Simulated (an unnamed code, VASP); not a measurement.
Two plane-wave programs on TaBeS3

```xyz
5
Lattice="4.2506 0.0000 0.0000 0.0000 4.2506 0.0000 0.0000 0.0000 4.2506" Properties=species:S:1:pos:R:3 pbc="T T T"
Ta    0.0000    0.0000    0.0000
Be    2.1253    2.1253    2.1253
S     0.0000    2.1253    2.1253
S     2.1253    0.0000    2.1253
S     2.1253    2.1253    0.0000
```

Alike in both runs: functional PBE; k mesh 10 × 10 × 10; occupations gaussian, width 0.1 eV; collinear spin.

The unnamed code relaxed the structure, and its values are those at the end. VASP's run is a single point on that final structure, the one shown.

```csv
,VASP,unnamed code
version,VASP 6.6.1,unnamed code
potentials or method,"VASP PAW PBE potentials, release 64 (Ta_pv, Be, S)","scalar-relativistic, plane waves, PAW"
plane-wave cutoff (eV),520,420
valence electrons in the cell,31,33
```

```csv
,VASP,unnamed code,unnamed code less VASP
gap on the k mesh at the Fermi level (eV),none,none,-
pressure (GPa),-0.1,0.0,+0.06
net moment per atom (μB),0.21,0.21,+0.001
size of the moment on the site where the two differ most (μB),0.07,0.06,-0.018
```

Site moments also hang on the region over which each program counts them. A gap of «none» marks a metal or a gap that the smearing closes. With one functional, cell and mesh, what is left measures potentials, basis and numerics. VASP's potentials hold 31 valence electrons a cell and the unnamed code's 33, so a difference there can come from the potentials and not from the codes.

Neither program's run includes spin-orbit coupling.

Cost of the runs:

- unnamed code: 13 s of wall time on 1 thread of an AMD EPYC 9R45 (Zen 5), started by `dft run input.yaml --threads 1 --pin off --max-ram 2560MiB --backend cpu --events-out ev --progress --plain --runs-dir out`.

Each run was timed once on a host shared with other jobs, which can slow it. The unnamed code's time covers its whole relaxation, of 3 steps. The unnamed code was a development build. These times show the scale of the cost.
